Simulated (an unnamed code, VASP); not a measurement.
## Al4H: VASP beside the unnamed code

```
Al H
1.0
     2.51152    1.45003    3.30253
    -2.51152    1.45003    3.30253
     0.00000   -2.90005    3.30253
Al H
4 1
Direct
  0.50000 0.50000 0.00000
  0.00000 0.50000 0.50000
  0.50000 0.00000 0.50000
  0.50000 0.50000 0.50000
  0.00000 0.00000 0.00000
```

Alike in both runs: task relaxation of cell and atoms; functional PBE; k mesh 6 × 6 × 6; occupations gaussian, width 0.1 eV; no spin polarisation.

```csv
,VASP,unnamed code
version,VASP 6.6.1,unnamed code
potentials or method,"VASP PAW PBE potentials, release 64 (Al, H), cutoff 600 eV","scalar-relativistic, plane waves, PAW"
valence electrons in the cell,13,13
```

The unnamed code gave:

| Property | Result |
| --- | --- |
| gap on the k mesh at the Fermi level, each at its own relaxed structure (eV) | none |
| relaxed volume (Å³/atom) | 21.51 |
| relaxed length of the cell vector where the two differ most in proportion (Å) | 5.390 |

Question: Which values does VASP return?

Answer: gap on the k mesh at the Fermi level, each at its own relaxed structure (eV): none; relaxed volume (Å³/atom): 21.53; relaxed length of the cell vector where the two differ most in proportion (Å): 5.394.

A gap of «none» marks a metal or a gap that the smearing closes.

Noted on VASP's run: the volume moved by over 15 %.

How long it took:

|  | VASP | unnamed code |
| --- | --- | --- |
| wall time | not given | 16 s |
| run on | 1 core | 1 thread |
| processor | AMD EPYC 9R14 (Zen 4) | Intel Xeon Platinum 8559C (Emerald Rapids) |
| launch command | `mpirun -np 1 vasp_std > vasp.out` | `dft run input.yaml --threads 1 --pin off --max-ram 2048MiB --backend cpu --events-out ev --progress --plain --runs-dir out` |

Each time is that of a single run on a shared host, so it is rough. The unnamed code's time covers its whole relaxation, of 11 steps. The unnamed code was a development build. These times show the scale of the cost.
